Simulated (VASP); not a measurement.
Runs of VASP 6.6.1 on Sb. The structure is that of space group P6_3/mmc (No. 194), or close to it. The cells are those of the table. This isn't the form of Sb at room conditions, which is rhombohedral.

```tsv
cell	gap on the mesh (eV)	pressure (GPa)
a = 3.369, b = 3.369, c = 5.223 Å, angles 90.0, 90.0, 120.0°, 2 atoms	none	0.2
a = 3.369, b = 3.369, c = 5.277 Å, angles 90.0, 90.0, 120.0°, 2 atoms	none	-0.6
a = 3.403, b = 3.403, c = 5.330 Å, angles 90.0, 90.0, 120.0°, 2 atoms	none	-2.6
a = 3.436, b = 3.436, c = 5.330 Å, angles 90.0, 90.0, 120.0°, 2 atoms	none	(a)
a = 3.369, b = 3.369, c = 5.383 Å, angles 90.0, 90.0, 120.0°, 2 atoms	none	(b)
```

Alike in all rows: task electric field gradients; level LDA; potentials or basis VASP PAW LDA potentials, release 64 (Sb); no spin polarisation; k mesh 12 × 12 × 7; cutoff (eV) 400; smearing fermi-dirac 0.03 eV.

Estimate the missing entries.

(a) -3.7; (b) -1.9.

Caveats: spin-orbit coupling is left out, which moves the levels of the heavy elements; the cell stands under tension (at least some runs).

A k mesh can miss the band edges, and the runs leave out spin-orbit coupling on Sb.

A gap of «none» marks levels without a gap at the run's occupations.

Run times: 5 timed runs behind this (inputs of 2 atoms) took 17 to 29 s of wall time each (median 21 s), on one MPI rank of Intel Xeon 8481C. Launch command: `mpirun -np 1 vasp_std > vasp.out`. The hosts were shared with other jobs.
